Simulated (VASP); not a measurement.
# Si4N (P-6m2) in VASP: notebook

The runs below take Si4N through single point, relaxation of cell and atoms, with PBE.

Program: VASP 6.6.1. These are calculated values, not measurements. Logs are shortened: lines on timing, memory, paths and dates and some standing lists are left out, and cuts for length are marked.

## Step 1: The cell of the first run

The structure is hexagonal, space group P-6m2 (No. 187). The conventional cell has a = 3.817 Å, b = 3.817 Å, c = 7.520 Å, α = 90.00°, β = 90.00°, γ = 120.00°. Within 2.2 Å of Si (site symmetry 3m) lie 1 N at 1.65 Å. Si (site symmetry 3m) has 4 Si at 2.34 to 2.40 Å within 3.1 Å. N (site symmetry -6m2) has 2 Si at 1.65 Å within 2.2 Å.

## Step 2: Single point, PBE

INCAR reads:

```
PREC = Accurate
ENCUT = 600
EDIFF = 1E-6
ISMEAR = 0
SIGMA = 0.1
LREAL = False
LASPH = True
NELM = 120
ALGO = Normal
ISIF = 2
LWAVE = False
LCHARG = False
GGA = PE
NBANDS = 18
GGA_COMPAT = False
```

KPOINTS reads:

```
regular mesh
0
Gamma
  6 6 2
```

POSCAR reads:

```
Si4N
1.0
    3.8166439455      0.0000000000      0.0000000000
   -1.9083219728      3.3053106140      0.0000000000
    0.0000000000      0.0000000000      7.5197412063
Si N
4 1
Direct
    0.0000000000      0.0000000000      0.7812356991
    0.0000000000      0.0000000000      0.2187643009
    0.3333333333      0.6666666667      0.3442121613
    0.3333333333      0.6666666667      0.6557878387
    0.0000000000      0.0000000000      0.0000000000
```

Potentials or basis: VASP PAW PBE potentials, release 64 (Si, N).

The run is started by

```bash
$ cat potpaw_PBE.64/Si/POTCAR potpaw_PBE.64/N/POTCAR > POTCAR
$ mpirun -np 1 vasp_std > vasp.out
```

OUTCAR:

```text
PREC = Accurate
   ENCUT = 600
   EDIFF = 1E-6
   ISMEAR = 0
   LREAL = False
   LASPH = True
   NELM = 120
   ISIF = 2
   GGA = PE

 ion  position               nearest neighbor table
   1  0.000  0.000  0.781-   5 1.65   4 2.40   4 2.40   4 2.40
   2  0.000  0.000  0.219-   5 1.65   3 2.40   3 2.40   3 2.40
   3  0.333  0.667  0.344-   4 2.34   2 2.40   2 2.40   2 2.40
   4  0.333  0.667  0.656-   3 2.34   1 2.40   1 2.40   1 2.40
   5  0.000  0.000  0.000-   1 1.65   2 1.65

  LATTYP: Found a hexagonal cell.
 ALAT       =     3.8166439455
 C/A-ratio  =     1.9702495998

  Lattice vectors:

 A1 = (   3.8166439455,   0.0000000000,   0.0000000000)
 A2 = (  -1.9083219728,   3.3053106140,   0.0000000000)
 A3 = (   0.0000000000,   0.0000000000,   7.5197412063)

Analysis of symmetry for initial positions (statically):
=====================================================================
 Subroutine PRICEL returns:
 Original cell was already a primitive cell.

 Routine SETGRP: Setting up the symmetry group for a
 hexagonal supercell.

 Subroutine GETGRP returns: Found 12 space group operations
 (whereof 12 operations were pure point group operations)
 out of a pool of 24 trial point group operations.

The static configuration has the point symmetry D_3h.

Analysis of symmetry for dynamics (positions and initial velocities):
=====================================================================
 Subroutine PRICEL returns:
 Original cell was already a primitive cell.

 Routine SETGRP: Setting up the symmetry group for a
 hexagonal supercell.

 Subroutine GETGRP returns: Found 12 space group operations
 (whereof 12 operations were pure point group operations)
 out of a pool of 24 trial point group operations.

The dynamic configuration has the point symmetry D_3h.

 Subroutine INISYM returns: Found 12 space group operations
 (whereof 12 operations are pure point group operations),
 and found     1 'primitive' translations

----------------------------------------------------------------------------------------

                                     Primitive cell

  volume of cell :      94.8630

  direct lattice vectors                    reciprocal lattice vectors
     3.816643946  0.000000000  0.000000000     0.262010293  0.151271713  0.000000000
    -1.908321973  3.305310614  0.000000000     0.000000000  0.302543427  0.000000000
[... 81 lines left out ...]
   LREAL  =      F    real-space projection
   EDIFFG = 0.1E-04   stopping-criterion for IOM
   NSW    =      0    number of steps for IOM
   IBRION =     -1    ionic relax: 0-MD 1-quasi-New 2-CG
   NFREE  =      0    steps in history (QN), initial steepest desc. (CG)
   ISIF   =      2    stress and relaxation
   ISYM   =      2    0-nonsym 1-usesym 2-fastsym
   POTIM  = 0.5000    time-step for ionic-motion
   TEBEG  =    0.0;   TEEND  =   0.0 temperature during run
   PSTRESS=    0.0 pullay stress
   NELECT =      21.0000    total number of electrons
   NUPDOWN=      -1.0000    fix difference up-down
   EMIN   =  10.00;   EMAX   =-10.00  energy-range for DOS
   EFERMI =   0.00;   METHOD = LEGACY
   ISMEAR =     0;   SIGMA  =   0.10  broadening in eV -4-tet -1-fermi 0-gaus
   EFERMI_NEDOS =   21; number of points for ismear=-14 and -15
   IALGO  =     38    algorithm
   IMIX   =      4    mixing-type and parameters
     AMIX     =   0.40;   BMIX     =  1.00
     AMIX_MAG =   1.60;   BMIX_MAG =  1.00
  volume/ion in A,a.u.               =      18.97       128.03
  Fermi-wavevector in a.u.,A,eV,Ry     =   0.990335  1.871463 13.344108  0.980764
  Thomas-Fermi vector in A             =   2.121998
   LORBIT       =      0    0 simple, 1 ext, 2 COOP (PROOUT), +10 PAW based schemes
   GGA     = PE    functional components
   LHFCALC =     F    Hartree Fock is set to
   AEXX    =    0.0000 exact exchange contribution
   IVDW    =     0    specifies the selected vdW correction
   LEPSILON=     F    determine dielectric tensor
   LRPA    =     F    only Hartree local field effects (RPA)
 non-spin polarized calculation
 Gauss-broadening in eV      SIGMA  =   0.10
  energy-cutoff  :      600.00
  volume of cell :       94.86
 maximum number of plane-waves:      3198
   NGX = 15   NGY = 15   NGZ = 31

 number of electron      21.0000000 magnetization

 Free energy of the ion-electron system (eV)
  ---------------------------------------------------
  ext. energy  EPLUGINS =         0.00000000
  ---------------------------------------------------
  free energy    TOTEN  =       -29.66559140 eV

  energy without entropy =      -29.65720135  energy(sigma->0) =      -29.66139637

 E-fermi :   4.3247     XC(G=0):  -9.1402

 val. band max:        4.3071163337   @ k =   0.1667  -0.0000   0.0000
 cond. band min:       4.4558448496   @ k =   0.1667  -0.0000   0.0000
 fundamental gap:      0.1487285159
 Fermi energy:         4.3246950330

 k-point     1 :       0.0000    0.0000    0.0000
  band No.  band energies     occupation
      1     -10.5134      2.00000
      2      -6.0931      2.00000
      3      -5.9355      2.00000
      4      -1.1427      2.00000
      5       0.5462      2.00000
      6       2.3457      2.00000
[... 271 lines left out ...]
      5      -1.1548      2.00000
      6      -0.1498      2.00000
[... 10 lines left out ...]
     17      11.1850      0.00000
     18      11.3771      0.00000

------------------------ aborting loop because EDIFF is reached ----------------------------------------

  FORCE on cell =-STRESS in cart. coord.  units (eV):
  Direction    XX          YY          ZZ          XY          YZ          ZX
  --------------------------------------------------------------------------------------
  -------------------------------------------------------------------------------------
  Total       -0.0618105     -0.0618105     -0.0221001      0.0000000      0.0000000      0.0000000
  in kB       -1.0439406     -1.0439406     -0.3732567      0.0000000      0.0000000      0.0000000
  external PRESSURE =      -0.8203793 kB  Pullay stress =       0.0000000 kB

 VOLUME and BASIS-vectors are now :
 -----------------------------------------------------------------------------
  energy-cutoff  :      600.00
  volume of cell :       94.86
      direct lattice vectors                 reciprocal lattice vectors
     3.816643946  0.000000000  0.000000000     0.262010293  0.151271713  0.000000000
    -1.908321973  3.305310614  0.000000000     0.000000000  0.302543427  0.000000000
     0.000000000  0.000000000  7.519741206     0.000000000  0.000000000  0.132983300

 POSITION                                       TOTAL-FORCE (eV/Angst)
 -----------------------------------------------------------------------------------
      0.00000      0.00000      5.87469        -0.000000      0.000000     -0.018651
      0.00000      0.00000      1.64505        -0.000000      0.000000      0.018651
     -0.00000      2.20354      2.58839         0.000000     -0.000000      0.016243
     -0.00000      2.20354      4.93135         0.000000     -0.000000     -0.016243
      0.00000      0.00000      0.00000         0.000000      0.000000      0.000000
 -----------------------------------------------------------------------------------
    total drift:                                0.000000     -0.000000      0.000000

  FREE ENERGIE OF THE ION-ELECTRON SYSTEM (eV)
  ---------------------------------------------------
  free  energy   TOTEN  =       -29.6655914025 eV

  energy  without entropy=      -29.6572013468  energy(sigma->0) =      -29.66139637
```

OSZICAR:

```text
N       E                     dE             d eps       ncg     rms          rms(c)
DAV:   1     0.591502898282E+02    0.59150E+02   -0.89016E+03   504   0.106E+03
DAV:   2    -0.269407157081E+02   -0.86091E+02   -0.82958E+02   682   0.167E+02
DAV:   3    -0.329108058008E+02   -0.59701E+01   -0.58847E+01   612   0.446E+01
DAV:   4    -0.329972445607E+02   -0.86439E-01   -0.86354E-01   678   0.617E+00
DAV:   5    -0.329985187168E+02   -0.12742E-02   -0.12740E-02   654   0.703E-01    0.127E+01
DAV:   6    -0.298924460322E+02    0.31061E+01   -0.14742E+01   652   0.291E+01    0.733E+00
DAV:   7    -0.297007970617E+02    0.19165E+00   -0.23309E+00   536   0.958E+00    0.369E+00
DAV:   8    -0.296651089667E+02    0.35688E-01   -0.32757E-01   552   0.349E+00    0.107E+00
DAV:   9    -0.296644305886E+02    0.67838E-03   -0.28256E-02   642   0.106E+00    0.383E-01
DAV:  10    -0.296656753857E+02   -0.12448E-02   -0.71048E-03   622   0.636E-01    0.159E-01
DAV:  11    -0.296655508041E+02    0.12458E-03   -0.23984E-03   660   0.345E-01    0.810E-02
DAV:  12    -0.296655895314E+02   -0.38727E-04   -0.48344E-04   556   0.149E-01    0.475E-02
DAV:  13    -0.296655990482E+02   -0.95168E-05   -0.23579E-04   550   0.854E-02    0.220E-02
DAV:  14    -0.296655936319E+02    0.54162E-05   -0.83495E-05   558   0.584E-02    0.132E-02
DAV:  15    -0.296655917604E+02    0.18715E-05   -0.80749E-06   562   0.185E-02    0.715E-03
DAV:  16    -0.296655914025E+02    0.35790E-06   -0.51444E-06   498   0.125E-02
   1 F= -.29665591E+02 E0= -.29661396E+02  d E =-.839006E-02
```

Run time: 33 s. Hardware: 1 thread of Intel Xeon (Emerald Rapids), shared host; peak memory 0.22 GiB.

What came out:

```
Free energy            : -29.6656 eV
Pressure               : -0.1 GPa
Largest force          : 0.019 eV/Å
Band gap on the k mesh : zero (an odd number of electrons rules out a gap without spin polarisation)
```

Forces on the atoms (eV/Å):
```
Si   0.000  0.000 -0.019
Si   0.000  0.000  0.019
Si   0.000  0.000  0.016
Si   0.000  0.000 -0.016
N    0.000  0.000  0.000
```

Levels at points of the mesh, in eV from the Fermi level:
```tsv
k point	band 8	band 9	band 10	band 11	band 12	band 13
(0.00, 0.00, 0.00)	0.44	0.44	0.50	0.50	2.11	3.05
(0.50, 0.00, 0.00)	-2.81	-0.98	-0.63	-0.39	1.44	2.42
(0.00, 0.00, 0.50)	-0.27	-0.27	1.44	1.44	1.90	2.43
(0.50, 0.00, 0.50)	-2.28	-1.93	-1.81	0.53	1.70	2.60
```

Caveat: the k points lie up to 0.42 Å⁻¹ apart, too coarse for converged energies and pressures of a metal; an odd number of electrons without spin polarisation forces a metal; a magnetic or distorted state may lie lower.

## Step 3: Relaxation of cell and atoms, PBE

This run uses another cell than the first one, of 14.01 Å³/atom.

INCAR reads:

```
SYSTEM = Si4N
ALGO = Normal ; EDIFF = 1E-7
EDIFFG = -0.08 ; ENCUT = 600
GGA = PE ; GGA_COMPAT = .FALSE.
IBRION = 2 ; ISIF = 3
ISMEAR = 0 ; LASPH = .TRUE.
LCHARG = .FALSE. ; LREAL = .FALSE.
LWAVE = .FALSE. ; NELM = 120
NELMIN = 4 ; NSW = 36
PREC = Accurate ; SIGMA = 0.2
```

KPOINTS reads:

```
k-points
0
G
  5 5 4
  0 0 0
```

POSCAR reads:

```
Si4N
1.0
    4.0947610200      0.0000000000      0.0000000000
   -2.0473805100      3.5461670700      0.0000000000
    0.0000000000      0.0000000000      4.8229971200
Si N
4 1
Direct
    0.6666666700      0.3333333300      0.5000000000
    0.3333333300      0.6666666700      0.1862407700
    0.3333333300      0.6666666700      0.8137592300
    0.0000000000      0.0000000000      0.0000000000
    0.3333333300      0.6666666700      0.5000000000
```

Potentials or basis: VASP PAW PBE potentials, release 64 (Si, N).

The run is started by

```bash
$ cat potpaw_PBE.64/Si/POTCAR potpaw_PBE.64/N/POTCAR > POTCAR
$ mpirun -np 1 vasp_std > vasp.out
```

It took 4.3 min on 1 thread of Intel Xeon 8481C, shared host; peak memory 0.22 GiB.

Results (log left out):

```
Free energy                           : -27.3108 eV
Relaxed volume                        : 15.29 Å³/atom
Relaxed cell                          : a = 3.766 Å, b = 3.766 Å, c = 6.222 Å, α = 90.00°, β = 90.00°, γ = 120.00°
Space group after relaxing (to 0.1 Å) : P-6m2 (No. 187)
Energy gained by relaxing             : 1054.1 meV/atom
Ionic steps                           : 11
Pressure after relaxing               : -0.1 GPa
Largest force after relaxing          : 0.016 eV/Å
Band gap on the k mesh                : zero (an odd number of electrons rules out a gap without spin polarisation)
```

Forces in eV/Å, atoms in the order of the input:
```
Si   0.000  0.000  0.000
Si   0.000  0.000  0.016
Si   0.000  0.000 -0.016
Si   0.000  0.000  0.000
N    0.000  0.000  0.000
```

Stress tensor (GPa, compression positive):
```
-0.16  0.00  0.00
 0.00 -0.16  0.00
 0.00  0.00 -0.02
```

Step by step:
```
step  energy change (eV)  largest force (eV/Å)  pressure (GPa)  volume (Å³)
   1              0.0000                5.1077           41.38        70.03
   2             -3.2692                0.0910          -13.47       108.76
   3             -4.5168                2.1386           -2.10        89.41
   4             -4.5317                1.6838           -5.51        93.07
   5             -4.5433                1.7987           -4.70        92.13
   6             -4.9769                0.4166           -8.04        87.08
   7             -4.9847                0.5869           -8.29        86.48
   8             -5.2539                0.2255            2.21        74.24
   9             -5.2662                0.2960           -0.05        76.06
  10             -5.2662                0.3036           -0.29        76.26
  11             -5.2703                0.0162           -0.11        76.44
```

Final structure:
```
Si N
1.0
     3.76649    0.00000    0.00000
    -1.88325    3.26188    0.00000
     0.00000    0.00000    6.22162
Si N
4 1
Direct
  0.66667 0.33333 0.50000
  0.33333 0.66667 0.21068
  0.33333 0.66667 0.78932
  0.00000 0.00000 0.00000
  0.33333 0.66667 0.50000
```

Levels at points of the mesh, in eV from the Fermi level:
```
           k point  band 8  band 9  band 10  band 11  band 12  band 13
(0.00, 0.00, 0.00)   -0.66   -0.66     0.81     1.64     1.98     1.98
(0.00, 0.00, 0.50)   -0.98   -0.98     0.00     1.43     2.23     2.23
```

Caveat: a cell axis changed by over 15 % at a fixed basis, so the end point is rough; an odd number of electrons without spin polarisation forces a metal; a magnetic or distorted state may lie lower.

## Step 4: Single point, PBE

This run uses another cell than the first one, of 15.35 Å³/atom.

INCAR reads:

```
PREC = Accurate
ENCUT = 600
EDIFF = 1E-6
ISMEAR = 0
SIGMA = 0.2
LREAL = False
LASPH = True
NELM = 120
ALGO = Normal
ISIF = 2
LWAVE = False
LCHARG = True
GGA = PE
LELF = True
LVHAR = True
NBANDS = 18
GGA_COMPAT = False
```

KPOINTS reads:

```
Automatic mesh
0
Gamma
  5 5 4
```

POSCAR reads:

```
Si4N
1.0
    3.7673613512      0.0000000000      0.0000000000
   -1.8836806756      3.2626306353      0.0000000000
    0.0000000000      0.0000000000      6.2454892092
Si N
4 1
Direct
    0.6666666667      0.3333333333      0.5000000000
    0.3333333333      0.6666666667      0.2109300732
    0.3333333333      0.6666666667      0.7890699268
    0.0000000000      0.0000000000      0.0000000000
    0.3333333333      0.6666666667      0.5000000000
```

The run is started by

```bash
$ cat potpaw_PBE.64/Si/POTCAR potpaw_PBE.64/N/POTCAR > POTCAR
$ mpirun -np 1 vasp_std > vasp.out
```

It took 23 s on 1 thread of Intel Xeon 8481C, shared host; peak memory 0.2 GiB.

It converged, with:

* Free energy: -27.3272 eV
* Pressure: -0.5 GPa
* Largest force: 0.026 eV/Å
* Band gap on the k mesh: zero (an odd number of electrons rules out a gap without spin polarisation)

Forces on the atoms (eV/Å):
```
Si   0.000  0.000  0.000
Si   0.000  0.000  0.026
Si   0.000  0.000 -0.026
Si   0.000  0.000  0.000
N    0.000  0.000  0.000
```

Stress tensor (GPa, compression positive):
```
-0.40  0.00  0.00
 0.00 -0.40  0.00
 0.00  0.00 -0.59
```

Levels at points of the mesh, in eV from the Fermi level:
```tsv
k point	band 6	band 7	band 8	band 9	band 10	band 11	band 12	band 13	band 14	band 15
(0.00, 0.00, 0.00)	-4.72	-4.06	-0.63	-0.63	0.79	1.63	2.01	2.01	2.21	2.21
(0.00, 0.00, 0.50)	-5.21	-3.54	-0.94	-0.94	0.02	1.43	2.25	2.25	2.45	2.45
```

Caveat: the k points lie up to 0.39 Å⁻¹ apart, too coarse for converged energies and pressures of a metal; an odd number of electrons without spin polarisation forces a metal; a magnetic or distorted state may lie lower.

## Step 5: Summary

| task | cell | k mesh | smearing | gap on the mesh (eV) | pressure (GPa) | largest force (eV/Å) |
| --- | --- | --- | --- | --- | --- | --- |
| single point | a = 3.817, b = 3.817, c = 7.520 Å, angles 90.0, 90.0, 120.0°, 5 atoms, atomic positions A | 6 × 6 × 2 | gaussian 0.1 eV | none | -0.1 | 0.02 |
| relaxation of cell and atoms | relaxed from a = 4.095, b = 4.095, c = 4.823 Å, angles 90.0, 90.0, 120.0°, 5 atoms, atomic positions B | 5 × 5 × 4 | gaussian 0.2 eV | none | -0.1 | 0.02 |
| single point | a = 3.767, b = 3.767, c = 6.245 Å, angles 90.0, 90.0, 120.0°, 5 atoms, atomic positions C | 5 × 5 × 4 | gaussian 0.2 eV | none | -0.5 | 0.03 |

Alike in all rows: level PBE; potentials or basis VASP PAW PBE potentials, release 64 (Si, N); no spin polarisation; cutoff (eV) 600.

Caveats: some runs use coarse meshes; an odd number of electrons without spin polarisation forces a metal; a magnetic or distorted state may lie lower; a cell axis changed by over 15 % at a fixed basis, so the end point is rough (at least some runs).

Total energies depend on the potentials used, so only differences within one code and one set of settings carry meaning.

The gap in the log of VASP goes by the Fermi energy; the results here count the filled bands.